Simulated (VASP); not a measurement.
# ZnSe in VASP: relaxation of the atoms with PBE+D3(BJ)

Aim: the relaxation of the atoms of ZnSe with PBE+D3(BJ).

Everything below comes from runs of VASP 6.6.1. Logs are shortened: lines on timing, memory, paths and dates and some standing lists are left out, and cuts for length are marked.

## (1) The cell of the first run

The cell holds a slab with vacuum, 4 atoms: a = 4.065 Å, b = 4.065 Å, c = 18.012 Å, α = 90.00°, β = 90.00°, γ = 120.00°.

## (2) Relaxation of the atoms, PBE+D3(BJ) (layers slid over each other)

The input, INCAR:

```
SYSTEM = ZnSe
PREC     = Accurate       ! precision mode
ENCUT    = 450            ! plane-wave cutoff, eV
EDIFF    = 1E-7           ! SCF threshold, eV
ISMEAR   = 0              ! smearing method
SIGMA    = 0.05           ! smearing width, eV
LREAL    = .FALSE.        ! projectors in reciprocal space
LASPH    = .TRUE.         ! aspherical terms in the spheres
NELM     = 120            ! most SCF steps
ALGO     = Normal         ! electronic algorithm
ISIF     = 2              ! what is computed and relaxed
LWAVE    = .FALSE.        ! write WAVECAR
LCHARG   = .FALSE.        ! write CHGCAR
LDIPOL   = .TRUE.       
IDIPOL   = 3            
DIPOL    = 0.5 0.5 0.345
GGA      = PE             ! functional
IVDW     = 12             ! dispersion correction
IBRION   = 2              ! ionic algorithm
NSW      = 40             ! ionic steps
EDIFFG   = -0.003         ! ionic threshold
GGA_COMPAT= .FALSE.      
NELMIN   = 4            
NELMDL   = -8
```

The input, KPOINTS:

```
regular mesh
0
G
  9 9 1
  0 0 0
```

The input, POSCAR:

```
ZnSe
1.0
    4.0653987219      0.0000000000      0.0000000000
   -2.0326993610      3.5207385697      0.0000000000
    0.0000000000      0.0000000000     18.0124953652
Zn Se
2 2
Selective dynamics
Direct
    0.3333333333      0.6666666667      0.2837508980  F F T
    0.6666666667      1.3333333333      0.4047448738  F F T
    0.6666666667      0.3333333333      0.2498265737  F F F
    1.0000000000      1.0000000000      0.4412021895  F F T
```

Potentials or basis: VASP PAW PBE potentials, release 64 (Zn, Se).

Run with:

```bash
$ cat potpaw_PBE.64/Zn/POTCAR potpaw_PBE.64/Se/POTCAR > POTCAR
$ mpirun -np 1 vasp_std > vasp.out
```

OUTCAR:

```text
SYSTEM = ZnSe
   PREC = Accurate
   ENCUT = 450
   EDIFF = 1E-7
   ISMEAR = 0
   LREAL = .FALSE.
   LASPH = .TRUE.
   NELM = 120
   ISIF = 2
   GGA = PE
   IVDW = 12
   IBRION = 2
   NSW = 40
   EDIFFG = -0.003
   NELMIN = 4
   NELMDL = -8
 IVDW          = 12

 ion  position               nearest neighbor table
   1  0.333  0.667  0.284-   3 2.43   3 2.43   3 2.43
   2  0.667  0.333  0.405-   4 2.44   4 2.44   4 2.44   3 2.79
   3  0.667  0.333  0.250-   1 2.43   1 2.43   1 2.43   2 2.79
   4  0.000  0.000  0.441-   2 2.44   2 2.44   2 2.44

  LATTYP: Found a hexagonal cell.
 ALAT       =     4.0653987219
 C/A-ratio  =     4.4306835805

  Lattice vectors:

 A1 = (   4.0653987219,   0.0000000000,   0.0000000000)
 A2 = (  -2.0326993610,   3.5207385697,   0.0000000000)
 A3 = (   0.0000000000,   0.0000000000,  18.0124953652)

Analysis of symmetry for initial positions (statically):
=====================================================================
 Subroutine PRICEL returns:
 Original cell was already a primitive cell.

 Routine SETGRP: Setting up the symmetry group for a
 hexagonal supercell.

 Subroutine GETGRP returns: Found  6 space group operations
 (whereof  6 operations were pure point group operations)
 out of a pool of 24 trial point group operations.

The static configuration has the point symmetry C_3v.

Analysis of symmetry for dynamics (positions and initial velocities):
=====================================================================
 Subroutine PRICEL returns:
 Original cell was already a primitive cell.

 Routine SETGRP: Setting up the symmetry group for a
 hexagonal supercell.

 Subroutine GETGRP returns: Found  6 space group operations
 (whereof  6 operations were pure point group operations)
 out of a pool of 24 trial point group operations.

The dynamic configuration has the point symmetry C_3v.

Analysis of constrained symmetry for selective dynamics:
=====================================================================
 Subroutine PRICEL returns:
 Original cell was already a primitive cell.

 Routine SETGRP: Setting up the symmetry group for a
 hexagonal supercell.

 Subroutine GETGRP returns: Found  6 space group operations
 (whereof  6 operations were pure point group operations)
 out of a pool of 24 trial point group operations.

The constrained configuration has the point symmetry C_3v.

 Subroutine INISYM returns: Found  6 space group operations
 (whereof  6 operations are pure point group operations),
 and found     1 'primitive' translations

----------------------------------------------------------------------------------------

                                     Primitive cell

  volume of cell :     257.8166

  direct lattice vectors                    reciprocal lattice vectors
     4.065398722  0.000000000  0.000000000     0.245978333  0.142015657  0.000000000
    -2.032699361  3.520738570  0.000000000     0.000000000  0.284031313  0.000000000
     0.000000000  0.000000000 18.012495365     0.000000000  0.000000000  0.055517016

  length of vectors
     4.065398722  4.065398722 18.012495365     0.284031313  0.284031313  0.055517016

  position of ions in fractional coordinates (direct lattice)
     0.333333333  0.666666667  0.283750898
     0.666666667  0.333333333  0.404744874
     0.666666667  0.333333333  0.249826574
     0.000000000  0.000000000  0.441202189

  ion indices of the primitive-cell ions
   primitive index   ion index
                 1           1
                 2           2
                 3           3
                 4           4

----------------------------------------------------------------------------------------

 KPOINTS: regular mesh

Automatic generation of k-mesh.
 Grid dimensions read from file:
 generate k-points for:    9    9    1

 Generating k-lattice:

  Cartesian coordinates                     Fractional coordinates (reciprocal lattice)
     0.027330926  0.015779517  0.000000000     0.111111111 -0.000000000  0.000000000
     0.000000000  0.031559035  0.000000000     0.000000000  0.111111111  0.000000000
     0.000000000  0.000000000  0.055517016     0.000000000  0.000000000  1.000000000

  Length of vectors
     0.031559035  0.031559035  0.055517016

  Shift w.r.t. Gamma in fractional coordinates (k-lattice)
     0.000000000  0.000000000  0.000000000

 Subroutine IBZKPT returns following result:
 ===========================================

 Found     12 irreducible k-points:

 Following reciprocal coordinates:
            Coordinates               Weight
  0.000000  0.000000  0.000000      1.000000
  0.111111  0.000000  0.000000      6.000000
  0.222222  0.000000  0.000000      6.000000
  0.333333  0.000000  0.000000      6.000000
  0.444444  0.000000  0.000000      6.000000
  0.111111  0.111111  0.000000      6.000000
  0.222222  0.111111  0.000000     12.000000
  0.333333  0.111111  0.000000     12.000000
  0.444444  0.111111  0.000000      6.000000
  0.222222  0.222222  0.000000      6.000000
  0.333333  0.222222  0.000000     12.000000
  0.333333  0.333333  0.000000      2.000000
   k-points           NKPTS =     12   k-points in BZ     NKDIM =     12   number of bands    NBANDS=     22
   number of dos      NEDOS =    301   number of ions     NIONS =      4
   total plane-waves  NPLWV =  98784
   dimension x,y,z NGX =    28 NGY =   28 NGZ =  126
   dimension x,y,z NGXF=    56 NGYF=   56 NGZF=  252
   ions per type =               2   2
   NGX,Y,Z   is equivalent  to a cutoff of  11.45, 11.45, 11.63 a.u.
   NGXF,Y,Z  is equivalent  to a cutoff of  22.90, 22.90, 23.26 a.u.
 SYSTEM =  ZnSe
   PREC   = accura    normal or accurate (medium, high low for compatibility)
   ISTART =      0    job   : 0-new  1-cont  2-samecut
   ICHARG =      2    charge: 1-file 2-atom 10-const
   ISPIN  =      1    spin polarized calculation?
   LNONCOLLINEAR =      F non collinear calculations
   LSORBIT =      F    spin-orbit coupling
   LASPH  =      T    aspherical Exc in radial PAW
   ENCUT  =  450.0 eV  33.07 Ry    5.75 a.u.   7.03  7.03 31.16*2*pi/ulx,y,z
   NELM   =    120;   NELMIN=  4; NELMDL= -8     # of ELM steps
   EDIFF  = 0.1E-06   stopping-criterion for ELM
   LREAL  =      F    real-space projection
   EDIFFG = -.3E-02   stopping-criterion for IOM
   NSW    =     40    number of steps for IOM
   IBRION =      2    ionic relax: 0-MD 1-quasi-New 2-CG
   NFREE  =      1    steps in history (QN), initial steepest desc. (CG)
   ISIF   =      2    stress and relaxation
   ISYM   =      2    0-nonsym 1-usesym 2-fastsym
   POTIM  = 0.5000    time-step for ionic-motion
   TEBEG  =    0.0;   TEEND  =   0.0 temperature during run
   PSTRESS=    0.0 pullay stress
   NELECT =      36.0000    total number of electrons
   NUPDOWN=      -1.0000    fix difference up-down
   EMIN   =  10.00;   EMAX   =-10.00  energy-range for DOS
   EFERMI =   0.00;   METHOD = LEGACY
   ISMEAR =     0;   SIGMA  =   0.05  broadening in eV -4-tet -1-fermi 0-gaus
   EFERMI_NEDOS =   21; number of points for ismear=-14 and -15
   IALGO  =     38    algorithm
   IMIX   =      4    mixing-type and parameters
     AMIX     =   0.40;   BMIX     =  1.00
     AMIX_MAG =   1.60;   BMIX_MAG =  1.00
  volume/ion in A,a.u.               =      64.45       434.96
  Fermi-wavevector in a.u.,A,eV,Ry     =   0.849321  1.604985  9.814519  0.721347
  Thomas-Fermi vector in A             =   1.965124
   LORBIT       =      0    0 simple, 1 ext, 2 COOP (PROOUT), +10 PAW based schemes
   GGA     = PE    functional components
   LHFCALC =     F    Hartree Fock is set to
   AEXX    =    0.0000 exact exchange contribution
   IVDW    =    12    specifies the selected vdW correction
   LEPSILON=     F    determine dielectric tensor
   LRPA    =     F    only Hartree local field effects (RPA)
 conjugate gradient relaxation of ions
 non-spin polarized calculation
 Gauss-broadening in eV      SIGMA  =   0.05
  energy-cutoff  :      450.00
  volume of cell :      257.82
 maximum number of plane-waves:      5624
   NGX = 15   NGY = 15   NGZ = 63

 dipolmoment           0.000000      0.000000     -0.000001 electrons x Angstroem

--------------------------------------- Ionic step        1  -------------------------------------------

 number of electron      35.9999983 magnetization

 Free energy of the ion-electron system (eV)
  ---------------------------------------------------
  ext. energy  EPLUGINS =         0.00000000
  ---------------------------------------------------
  free energy    TOTEN  =       -11.20599004 eV

  energy without entropy =      -11.20599004  energy(sigma->0) =      -11.20599004

------------------------ aborting loop because EDIFF is reached ----------------------------------------

 Edisp (eV)   -0.91422

 E8    (eV) :    -0.4030

  FORCE on cell =-STRESS in cart. coord.  units (eV):
  Direction    XX          YY          ZZ          XY          YZ          ZX
  --------------------------------------------------------------------------------------
  -------------------------------------------------------------------------------------
  Total      -1.34363    -1.34363     0.03275     0.00000     0.00000     0.00000
  in kB      -8.34986    -8.34986     0.20350     0.00000     0.00000     0.00000
  external pressure =       -5.50 kB  Pullay stress =        0.00 kB
[... 233 lines left out ...]
  energy  without entropy=      -12.1203892567  energy(sigma->0) =      -12.12038926

--------------------------------------- Ionic step        7  -------------------------------------------

 number of electron      35.9999982 magnetization

 dipolmoment           0.000000      0.000000      0.080018 electrons x Angstroem

 Free energy of the ion-electron system (eV)
  ---------------------------------------------------
  ext. energy  EPLUGINS =         0.00000000
  ---------------------------------------------------
  free energy    TOTEN  =       -11.20741107 eV

  energy without entropy =      -11.20741107  energy(sigma->0) =      -11.20741107

 E-fermi :  -2.9867     XC(G=0):  -3.9114

 val. band max:       -3.2010580454   @ k =   0.0000   0.0000   0.0000
 cond. band min:      -1.9572198443   @ k =   0.0000   0.0000   0.0000
 fundamental gap:      1.2438382011
 Fermi energy:        -2.9867361819

 k-point     1 :       0.0000    0.0000    0.0000
  band No.  band energies     occupation
      1     -16.3779      2.00000
      2     -15.3162      2.00000
      3     -10.2938      2.00000
      4     -10.2938      2.00000
      5      -9.9806      2.00000
      6      -9.9806      2.00000
[... 289 lines left out ...]
     21       2.7384      0.00000
     22       2.9021      0.00000

------------------------ aborting loop because EDIFF is reached ----------------------------------------

 vacuum level on the upper side and lower side of the slab       (xc-potential included)         0.422        -0.514

 Edisp (eV)   -0.91298

 E8    (eV) :    -0.4024

  FORCE on cell =-STRESS in cart. coord.  units (eV):
  Direction    XX          YY          ZZ          XY          YZ          ZX
  --------------------------------------------------------------------------------------
  -------------------------------------------------------------------------------------
  Total      -1.39620    -1.39620    -0.05103     0.00000     0.00000    -0.00000
  in kB      -8.67657    -8.67657    -0.31715     0.00000     0.00000    -0.00000
  external pressure =       -5.89 kB  Pullay stress =        0.00 kB
[... 19 lines left out ...]
  FREE ENERGIE OF THE ION-ELECTRON SYSTEM (eV)
  ---------------------------------------------------
  free  energy   TOTEN  =       -12.1203933021 eV

  energy  without entropy=      -12.1203933021  energy(sigma->0) =      -12.12039330

 reached required accuracy - stopping structural energy minimisation

 vacuum level on the upper side and lower side of the slab         3.055         2.097
```

Wall time 7.9 min (1 thread of AMD EPYC 7R13, shared host); peak memory 0.31 GiB.

Results:

* Free energy: -12.1204 eV
* Energy gained by relaxing: 0.0 meV/atom
* Ionic steps: 7
* Band gap on the k mesh: 1.24 eV
* Dispersion energy per atom: -0.228 eV

Step by step:
```
step  energy change (eV)  largest force on free atoms (eV/Å)  pressure (GPa)
   1              0.0000                              0.0139           -0.55
   2              0.0000                              0.0133           -0.55
   3             -0.0001                              0.0116           -0.56
   4             -0.0002                              0.0079           -0.57
   5             -0.0002                              0.0094           -0.60
   6             -0.0002                              0.0042           -0.59
   7             -0.0002                              0.0022           -0.59
```

Final structure:
```cif
data_structure
_symmetry_space_group_name_H-M 'P 1'
_symmetry_Int_Tables_number 1
_cell_length_a 4.0654
_cell_length_b 4.0654
_cell_length_c 18.0125
_cell_angle_alpha 90.000
_cell_angle_beta 90.000
_cell_angle_gamma 120.000
_cell_volume 257.82
loop_
_atom_site_label
_atom_site_type_symbol
_atom_site_fract_x
_atom_site_fract_y
_atom_site_fract_z
_atom_site_occupancy
Zn1 Zn 0.33333 0.66667 0.28421 1
Zn2 Zn 0.66667 0.33333 0.40530 1
Se1 Se 0.66667 0.33333 0.24983 1
Se2 Se 0.00000 0.00000 0.44188 1
```

Levels at points of the mesh, in eV from the valence-band top:
| k point | band 15 | band 16 | band 17 | band 18 | band 19 | band 20 | band 21 | band 22 |
| --- | --- | --- | --- | --- | --- | --- | --- | --- |
| (0.00, 0.00, 0.00) | -0.93 | -0.63 | 0.00 | 0.00 | 1.24 | 2.17 | 4.86 | 5.44 |

Caveat: the cell differs from its parent crystal (layers slid over each other).
